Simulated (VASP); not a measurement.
# Si (C2/c) in VASP: single point with LDA

Aim: the single point of Si with LDA.

Program: VASP 6.6.1. These are calculated values, not measurements. Logs are shortened: lines on timing, memory, paths and dates and some standing lists are left out, and cuts for length are marked.

## 1. The cell of the first run

The typed cell holds 2 atoms: a = 3.608 Å, b = 3.608 Å, c = 3.607 Å, α = 97.57°, β = 97.57°, γ = 137.36°.

## 2. Single point, LDA

Input file INCAR:

```
SYSTEM = Si
PREC     = Accurate       ! precision mode
ENCUT    = 500            ! plane-wave cutoff, eV
EDIFF    = 1E-6           ! SCF threshold, eV
ISMEAR   = -1             ! smearing method
SIGMA    = 0.1            ! smearing width, eV
LREAL    = .False.        ! projectors in reciprocal space
LASPH    = .True.         ! aspherical terms in the spheres
NELM     = 120            ! most SCF steps
ALGO     = Normal         ! electronic algorithm
ISIF     = 2              ! what is computed and relaxed
LWAVE    = .False.        ! write WAVECAR
LCHARG   = .False.        ! write CHGCAR
NBANDS   = 11             ! bands
ISYM     = 0            
GGA_COMPAT= .False.
```

Input file KPOINTS:

```
Automatic mesh
0
Gamma
  13 13 9
  0 0 0
```

Input file POSCAR:

```
Si
1.0
   -2.3761522285      2.3772874729      1.3118488963
    2.3772874729     -2.3761522285      1.3118488963
    2.3767454253      2.3767454253     -1.3097696942
Si
2
Direct
    0.0000145753      0.9999854247      0.0000000000
    0.7499854247      0.2500145753      0.5000000000
```

Potentials or basis: VASP PAW LDA potentials, release 64 (Si).

Started as:

```
> cat potpaw_LDA.64/Si/POTCAR > POTCAR
> mpirun -np 1 vasp_std > vasp.out
```

OUTCAR:

```text
SYSTEM = Si
   PREC = Accurate
   ENCUT = 500
   EDIFF = 1E-6
   ISMEAR = -1
   LREAL = .False.
   LASPH = .True.
   NELM = 120
   ISIF = 2
   ISYM = 0

 ion  position               nearest neighbor table
   1  0.000  1.000  0.000-   2 2.47   2 2.47   2 2.47   2 2.47   2 3.08   2 3.08   2 3.09   2 3.09

   2  0.750  0.250  0.500-   1 2.47   1 2.47   1 2.47   1 2.47   1 3.08   1 3.08   1 3.09   1 3.09

IMPORTANT INFORMATION: All symmetrisations will be switched off!
NOSYMM: (Re-)initialisation of all symmetry stuff for point group C_1.

----------------------------------------------------------------------------------------

                                     Primitive cell

  volume of cell :      29.6489

  direct lattice vectors                    reciprocal lattice vectors
    -2.376152229  2.377287473  1.311848896    -0.000192880  0.210181094  0.381050598
     2.377287473 -2.376152229  1.311848896     0.210181094 -0.000192880  0.381050598
     2.376745425  2.376745425 -1.309769694     0.210321560  0.210321560 -0.000182008

  length of vectors
     3.608121765  3.608121765  3.607399934     0.435173169  0.435173169  0.297439659

  position of ions in fractional coordinates (direct lattice)
     0.000014575  0.999985425  1.000000000
     0.749985425  0.250014575  0.500000000

  ion indices of the primitive-cell ions
   primitive index   ion index
                 1           1
                 2           2

----------------------------------------------------------------------------------------

 KPOINTS: Automatic mesh

Automatic generation of k-mesh.
 Grid dimensions read from file:
 generate k-points for:   13   13    9

 Generating k-lattice:

  Cartesian coordinates                     Fractional coordinates (reciprocal lattice)
    -0.000014837  0.016167776  0.029311584     0.076923077  0.000000000  0.000000000
     0.016167776 -0.000014837  0.029311584     0.000000000  0.076923077  0.000000000
     0.023369062  0.023369062 -0.000020223    -0.000000000 -0.000000000  0.111111111

  Length of vectors
     0.033474859  0.033474859  0.033048851

  Shift w.r.t. Gamma in fractional coordinates (k-lattice)
     0.000000000  0.000000000  0.000000000

 Subroutine IBZKPT returns following result:
 ===========================================

 Found    761 irreducible k-points:

 Following reciprocal coordinates:
            Coordinates               Weight
  0.000000  0.000000  0.000000      1.000000
  0.076923 -0.000000  0.000000      2.000000
  0.000000 -0.076923 -0.000000      2.000000
  0.153846 -0.000000  0.000000      2.000000
  0.000000 -0.153846  0.000000      2.000000
  0.230769  0.000000 -0.000000      2.000000
[... 16 lines left out ...]
  0.461538  0.076923  0.000000      2.000000
 -0.076923 -0.461538  0.000000      2.000000
 [... further k-points ...]
   k-points           NKPTS =    761   k-points in BZ     NKDIM =    761   number of bands    NBANDS=     11
   number of dos      NEDOS =    301   number of ions     NIONS =      2
   total plane-waves  NPLWV =  21952
   dimension x,y,z NGX =    28 NGY =   28 NGZ =   28
   dimension x,y,z NGXF=    56 NGYF=   56 NGZF=   56
   ions per type =               2
   NGX,Y,Z   is equivalent  to a cutoff of  12.90, 12.90, 12.90 a.u.
   NGXF,Y,Z  is equivalent  to a cutoff of  25.80, 25.80, 25.81 a.u.
 SYSTEM =  Si
   PREC   = accura    normal or accurate (medium, high low for compatibility)
   ISTART =      0    job   : 0-new  1-cont  2-samecut
   ICHARG =      2    charge: 1-file 2-atom 10-const
   ISPIN  =      1    spin polarized calculation?
   LNONCOLLINEAR =      F non collinear calculations
   LSORBIT =      F    spin-orbit coupling
   LASPH  =      T    aspherical Exc in radial PAW
   ENCUT  =  500.0 eV  36.75 Ry    6.06 a.u.   6.58  6.58  6.58*2*pi/ulx,y,z
   NELM   =    120;   NELMIN=  2; NELMDL= -5     # of ELM steps
   EDIFF  = 0.1E-05   stopping-criterion for ELM
   LREAL  =      F    real-space projection
   EDIFFG = 0.1E-04   stopping-criterion for IOM
   NSW    =      0    number of steps for IOM
   IBRION =     -1    ionic relax: 0-MD 1-quasi-New 2-CG
   NFREE  =      0    steps in history (QN), initial steepest desc. (CG)
   ISIF   =      2    stress and relaxation
   ISYM   =      0    0-nonsym 1-usesym 2-fastsym
   POTIM  = 0.5000    time-step for ionic-motion
   TEBEG  =    0.0;   TEEND  =   0.0 temperature during run
   PSTRESS=    0.0 pullay stress
   NELECT =       8.0000    total number of electrons
   NUPDOWN=      -1.0000    fix difference up-down
   EMIN   =  10.00;   EMAX   =-10.00  energy-range for DOS
   EFERMI =   0.00;   METHOD = LEGACY
   ISMEAR =    -1;   SIGMA  =   0.10  broadening in eV -4-tet -1-fermi 0-gaus
   EFERMI_NEDOS =   21; number of points for ismear=-14 and -15
   IALGO  =     38    algorithm
   IMIX   =      4    mixing-type and parameters
     AMIX     =   0.40;   BMIX     =  1.00
     AMIX_MAG =   1.60;   BMIX_MAG =  1.00
  volume/ion in A,a.u.               =      14.82       100.04
  Fermi-wavevector in a.u.,A,eV,Ry     =   1.057878  1.999099 15.226353  1.119105
  Thomas-Fermi vector in A             =   2.193167
   LORBIT       =      0    0 simple, 1 ext, 2 COOP (PROOUT), +10 PAW based schemes
   GGA     = CA    functional components
   LHFCALC =     F    Hartree Fock is set to
   AEXX    =    0.0000 exact exchange contribution
   IVDW    =     0    specifies the selected vdW correction
   LEPSILON=     F    determine dielectric tensor
   LRPA    =     F    only Hartree local field effects (RPA)
 non-spin polarized calculation
  energy-cutoff  :      500.00
  volume of cell :       29.65
 maximum number of plane-waves:       771
   NGX = 13   NGY = 13   NGZ = 13

 number of electron       8.0000000 magnetization

 Free energy of the ion-electron system (eV)
  ---------------------------------------------------
  ext. energy  EPLUGINS =         0.00000000
  ---------------------------------------------------
  free energy    TOTEN  =       -11.51650339 eV

  energy without entropy =      -11.49186167  energy(sigma->0) =      -11.50418253

 E-fermi :   9.4693     XC(G=0): -11.0997

 val. band max:        9.4588824760   @ k =   0.1538  -0.0000   0.4444
 cond. band min:       9.4704365626   @ k =   0.2308  -0.0000   0.2222
 fundamental gap:      0.0115540866
 Fermi energy:         9.4693323849

 k-point     1 :       0.0000    0.0000    0.0000
  band No.  band energies     occupation
      1      -4.4668      2.00000
      2       6.9350      2.00000
      3       6.9403      2.00000
      4       7.4851      2.00000
      5      10.9659      0.00000
      6      17.1067      0.00000
      7      18.4663      0.00000
      8      18.4679      0.00000
      9      18.8689      0.00000
     10      19.6992      0.00000
     11      20.2027      0.00000

 k-point     2 :       0.0769   -0.0000    0.0000
  band No.  band energies     occupation
      1      -4.3058      2.00000
      2       6.4049      2.00000
      3       6.8661      2.00000
      4       8.2910      1.99998
      5      11.3324      0.00000
      6      16.1513      0.00000
      7      16.9260      0.00000
      8      18.1858      0.00000
      9      18.2403      0.00000
     10      19.4595      0.00000
     11      21.2227      0.00000

 k-point     3 :       0.0000   -0.0769   -0.0000
  band No.  band energies     occupation
      1      -4.3058      2.00000
      2       6.4049      2.00000
      3       6.8661      2.00000
      4       8.2910      1.99998
      5      11.3324      0.00000
      6      16.1513      0.00000
      7      16.9260      0.00000
      8      18.1858      0.00000
      9      18.2403      0.00000
     10      19.4595      0.00000
     11      21.2225      0.00000

 k-point     4 :       0.1538   -0.0000    0.0000
  band No.  band energies     occupation
      1      -3.8236      2.00000
      2       5.9485      2.00000
      3       6.7532      2.00000
      4       9.5178      0.76210
      5      12.3090      0.00000
      6      14.0736      0.00000
      7      14.6637      0.00000
      8      16.9081      0.00000
      9      17.0737      0.00000
     10      18.4208      0.00000
     11      20.5500      0.00000

 k-point     5 :       0.0000   -0.1538    0.0000
  band No.  band energies     occupation
      1      -3.8236      2.00000
      2       5.9485      2.00000
      3       6.7532      2.00000
      4       9.5178      0.76210
      5      12.3090      0.00000
      6      14.0736      0.00000
      7      14.6637      0.00000
      8      16.9081      0.00000
      9      17.0737      0.00000
     10      18.4208      0.00000
     11      20.5500      0.00000

 k-point     6 :       0.2308    0.0000   -0.0000
  band No.  band energies     occupation
      1      -3.0235      2.00000
      2       5.7703      2.00000
      3       6.7507      2.00000
      4      10.2121      0.00119
      5      12.1088      0.00000
      6      12.8352      0.00000
      7      13.5177      0.00000
      8      15.4860      0.00000
      9      15.7661      0.00000
     10      17.3188      0.00000
     11      20.8550      0.00000

 k-point     7 :       0.0000   -0.2308    0.0000
  band No.  band energies     occupation
      1      -3.0235      2.00000
      2       5.7703      2.00000
      3       6.7507      2.00000
      4      10.2121      0.00119
      5      12.1088      0.00000
      6      12.8352      0.00000
      7      13.5177      0.00000
      8      15.4860      0.00000
      9      15.7661      0.00000
     10      17.3188      0.00000
     11      20.8550      0.00000

 k-point     8 :       0.3077   -0.0000    0.0000
  band No.  band energies     occupation
      1      -1.9110      2.00000
      2       5.8509      2.00000
      3       6.9318      2.00000
      4       8.1593      2.00000
      5      10.9783      0.00000
      6      12.9701      0.00000
      7      13.3575      0.00000
      8      14.9265      0.00000
      9      16.1168      0.00000
     10      16.5212      0.00000
     11      21.6569      0.00000
[... 141 lines left out ...]
 k-point    19 :       0.3077    0.0769    0.0000
  band No.  band energies     occupation
      1      -0.7886      2.00000
      2       5.9246      2.00000
      3       6.7114      2.00000
      4       7.9575      2.00000
      5       9.2367      1.82199
      6      11.7552      0.00000
      7      13.4435      0.00000
      8      14.6696      0.00000
      9      16.3888      0.00000
     10      17.3961      0.00000
     11      21.6978      0.00000

 k-point    20 :      -0.0769   -0.3077    0.0000
  band No.  band energies     occupation
      1      -0.7886      2.00000
      2       5.9246      2.00000
      3       6.7114      2.00000
      4       7.9575      2.00000
      5       9.2367      1.82199
      6      11.7552      0.00000
      7      13.4435      0.00000
      8      14.6696      0.00000
      9      16.3888      0.00000
     10      17.3961      0.00000
     11      21.6978      0.00000

 k-point    21 :       0.3846    0.0769   -0.0000
  band No.  band energies     occupation
      1       0.8318      2.00000
      2       3.8561      2.00000
      3       7.0703      2.00000
      4       7.2267      2.00000
      5       8.8343      1.99651
      6      10.9328      0.00000
      7      13.3497      0.00000
      8      15.7295      0.00000
      9      16.9512      0.00000
     10      19.6949      0.00000
     11      22.1170      0.00000

 k-point    22 :      -0.0769   -0.3846    0.0000
  band No.  band energies     occupation
      1       0.8318      2.00000
      2       3.8561      2.00000
      3       7.0703      2.00000
      4       7.2267      2.00000
      5       8.8343      1.99651
      6      10.9328      0.00000
      7      13.3497      0.00000
      8      15.7295      0.00000
      9      16.9512      0.00000
     10      19.6949      0.00000
     11      22.1170      0.00000

 k-point    23 :       0.4615    0.0769    0.0000
  band No.  band energies     occupation
      1       1.6245      2.00000
      2       2.9356      2.00000
      3       6.2306      2.00000
      4       7.6061      2.00000
      5       8.7542      1.99843
      6      11.1645      0.00000
      7      13.2634      0.00000
      8      15.8622      0.00000
      9      18.4259      0.00000
     10      20.5831      0.00000
     11      21.4337      0.00000

 k-point    24 :      -0.0769   -0.4615    0.0000
  band No.  band energies     occupation
      1       1.6245      2.00000
      2       2.9356      2.00000
      3       6.2306      2.00000
      4       7.6061      2.00000
      5       8.7542      1.99843
      6      11.1645      0.00000
      7      13.2634      0.00000
      8      15.8622      0.00000
      9      18.4259      0.00000
     10      20.5831      0.00000
     11      21.4337      0.00000

 [... further k-points ...]
[... 5 lines left out ...]
  --------------------------------------------------------------------------------------
  -------------------------------------------------------------------------------------
  Total        0.0113219      0.0113211      0.0098631      0.0021845     -0.0007303     -0.0007304
  in kB        0.6118189      0.6117750      0.5329885      0.1180454     -0.0394641     -0.0394708
  external PRESSURE =       0.5855274 kB  Pullay stress =       0.0000000 kB

 VOLUME and BASIS-vectors are now :
 -----------------------------------------------------------------------------
  energy-cutoff  :      500.00
  volume of cell :       29.65
      direct lattice vectors                 reciprocal lattice vectors
    -2.376152229  2.377287473  1.311848896    -0.000192880  0.210181094  0.381050598
     2.377287473 -2.376152229  1.311848896     0.210181094 -0.000192880  0.381050598
     2.376745425  2.376745425 -1.309769694     0.210321560  0.210321560 -0.000182008

 POSITION                                       TOTAL-FORCE (eV/Angst)
 -----------------------------------------------------------------------------------
      2.37722     -2.37608      1.31185        -0.000006      0.000005      0.000000
      0.00065      2.37723      0.65696         0.000006     -0.000005     -0.000000
 -----------------------------------------------------------------------------------
    total drift:                                0.000000     -0.000000      0.000000

  FREE ENERGIE OF THE ION-ELECTRON SYSTEM (eV)
  ---------------------------------------------------
  free  energy   TOTEN  =       -11.5165033943 eV

  energy  without entropy=      -11.4918616686  energy(sigma->0) =      -11.50418253
```

It took 5.3 min on 1 thread of Intel Xeon 8481C, shared host; peak memory 0.28 GiB.

What came out:

```yaml
Free_energy: -11.5165 eV
Pressure: 0.1 GPa
Band_gap_on_the_k_mesh: zero (bands 4 and 5 overlap by 6.19 eV)
```

Levels at points of the mesh, in eV from the Fermi level:
```csv
k point,band 2,band 3,band 4,band 5,band 6,band 7
"(0.00, 0.00, 0.00)",-2.53,-2.53,-1.98,1.50,7.64,9.00
```
